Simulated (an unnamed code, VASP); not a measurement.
Two plane-wave programs on ScAlN2

INCAR

```
SYSTEM = ScAlN2
PREC = Accurate
ENCUT = 600
EDIFF = 1E-6
ISMEAR = 0
SIGMA = 0.1
LREAL = .False.
LASPH = .True.
NELM = 60
ALGO = Normal
ISIF = 3
LWAVE = .False.
LCHARG = .False.
GGA = PE
IBRION = 2
NSW = 90
EDIFFG = -0.04
```

File KPOINTS:

```
Automatic mesh
0
Gamma
  6 6 6
  0 0 0
```

POSCAR

```
ScAlN2
1.0
    2.1225667700      1.2254644900      4.2185147700
   -2.1225667700      1.2254644900      4.2185147700
    0.0000000000     -2.4509289900      4.2185147700
Sc Al N
1 1 2
Direct
    0.5000000000      0.5000000000      0.5000000000
    0.0000000000      0.0000000000      0.0000000000
    0.1868452900      0.1868452900      0.1868452900
    0.8131547100      0.8131547100      0.8131547100
```

Input for the unnamed code:

```yaml
crystal:
  lattice:
    - [2.12256677, 1.22546449, 4.21851477]
    - [-2.12256677, 1.22546449, 4.21851477]
    - [0.0, -2.45092899, 4.21851477]
  atoms:
    - { symbol: Sc, position: [0.5, 0.5, 0.5] }
    - { symbol: Al, position: [0.0, 0.0, 0.0] }
    - { symbol: "N", position: [0.18684529, 0.18684529, 0.18684529] }
    - { symbol: "N", position: [0.81315471, 0.81315471, 0.81315471] }
basis:
  ecutwfc: 420
kpoints:
  mp_grid: { grid: [6, 6, 6] }
hamiltonian:
  xc: pbe
scf:
  occupations: { method: gaussian, width: 0.1 }
  lower_state_search: "off"
output:
  forces: true
  stress: true
  eigenvalues: true
relax:
  adjacent_minimum: "off"
  f_tol: 0.04
  max_steps: 70
  cell: { stress_tol: 0.4 }
```

Alike in both runs: task relaxation of cell and atoms; functional PBE; k mesh 6 × 6 × 6; occupations gaussian, width 0.1 eV; no spin polarisation.

```csv
,VASP,unnamed code
version,VASP 6.6.1,unnamed code
potentials or method,"VASP PAW PBE potentials, release 64 (Sc_sv, Al, N), cutoff 600 eV","scalar-relativistic, plane waves, PAW"
valence electrons in the cell,24,24
```

The unnamed code gave:

```
gap on the k mesh at the Fermi level, each at its own relaxed structure (eV) : 0.73
relaxed volume (Å³/atom)                                                     : 10.93
relaxed cell length with the largest relative difference (Å)                 : 3.642
```

Q: Estimate VASP's values.

A: gap on the k mesh at the Fermi level, each at its own relaxed structure (eV): 0.70; relaxed volume (Å³/atom): 10.99; relaxed cell length with the largest relative difference (Å): 3.649.

Noted on VASP's run: the volume moved by over 15 %.

Cost of the runs:

- unnamed code: 70 s of wall time on 1 thread of an Intel Xeon at 2.5 GHz (Skylake/Cascade Lake), started by `dft run input.yaml --threads 1 --pin off --max-ram 2560MiB --backend cpu --events-out ev --progress --plain --runs-dir out`.

Each time is that of a single run on a host shared with other jobs, which can slow it. The unnamed code's time covers its whole relaxation, of 14 steps. The unnamed code was a development build.
